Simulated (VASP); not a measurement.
A run of VASP 6.6.1 is set up as follows.

Contents of INCAR:

```
SYSTEM = TlRe3
PREC = Accurate
ENCUT = 600
EDIFF = 1E-6
ISMEAR = 0
SIGMA = 0.1
LREAL = .FALSE.
LASPH = .TRUE.
NELM = 120
ALGO = Normal
ISIF = 2
LWAVE = .FALSE.
LCHARG = .FALSE.
GGA = PE
NBANDS = 44
GGA_COMPAT = .FALSE.
```

The input KPOINTS:

```
regular mesh
0
G
  6 6 4
  0 0 0
```

File POSCAR:

```
TlRe3
1.0
    4.0393064572      0.0000000000      0.0000000000
    0.0000000000      4.0393064572      0.0000000000
    0.0000000000      0.0000000000      8.0786129145
Tl Re
2 6
Direct
    0.0000000000      0.0000000000      0.5000000000
    0.0000000000      0.0000000000      0.0000000000
    0.0000000000      0.5000000000      0.2500000000
    0.0000000000      0.5000000000      0.7500000000
    0.5000000000      0.0000000000      0.2500000000
    0.5000000000      0.0000000000      0.7500000000
    0.5000000000      0.5000000000      0.5000000000
    0.5000000000      0.5000000000      0.0000000000
```

Potentials or basis: VASP PAW PBE potentials, release 64 (Tl_d, Re).

The run is started by

```console
$ cat potpaw_PBE.64/Tl_d/POTCAR potpaw_PBE.64/Re/POTCAR > POTCAR
$ mpirun -np 1 vasp_std > vasp.out
```

(1) Predict the pressure.

(2) What does it give for the band gap on the k mesh?

## Answers

(1) -0.1 GPa.

(2) zero (bands 34 and 35 overlap by 1.35 eV).

Caveat: spin-orbit coupling is left out, which moves the levels of the heavy elements.

Run time: the PBE single point behind this (8 atoms in its input) took 5.5 min (wall time) on one MPI rank of Intel Xeon 8481C. The host was shared with other jobs, which can slow a run.
